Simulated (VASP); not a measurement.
A run of VASP 6.6.1 is set up as follows.

File INCAR:

```
PREC = Accurate ; ENCUT = 690
EDIFF = 1E-6 ; ISMEAR = -1
SIGMA = 0.05 ; LREAL = F
LASPH = T ; NELM = 200
ALGO = Normal ; ISIF = 2
LWAVE = F ; LCHARG = T
ISPIN = 2 ; MAGMOM = 1.729 1.729
LORBIT = 11 ; LMAXMIX = 4
GGA = RP ; LELF = T
LVHAR = T ; NBANDS = 28
GGA_COMPAT = F
```

The input KPOINTS:

```
regular mesh
0
Gamma
  23 23 13
```

The input POSCAR:

```
Co
1.0
    2.5847150964      0.0000000000      0.0000000000
   -1.2923575482      2.2384289350      0.0000000000
    0.0000000000      0.0000000000      4.1751918112
Co
2
Direct
    0.3333333333      0.6666666667      0.2500000000
    0.6666666667      0.3333333333      0.7500000000
```

Potentials or basis: VASP PAW PBE potentials, release 64 (Co_sv).

Command:

```sh
$ cat potpaw_PBE.64/Co_sv/POTCAR > POTCAR
$ mpirun -np 1 vasp_std > vasp.out
```

(1) Estimate the pressure.

(2) Estimate the site moments.

## Answers

(1) -13.6 GPa.

(2) Co +1.80 μB.

Caveat: the cell stands under tension; the PAW data sets were made with another functional, which shifts forces and pressure a little.

Time and hardware: the RPBE single point behind this (2 atoms in its input) took 4.2 min (wall time) on one MPI rank of Intel Xeon 6975P-C (Granite Rapids). The host was shared with other jobs, which can slow a run.
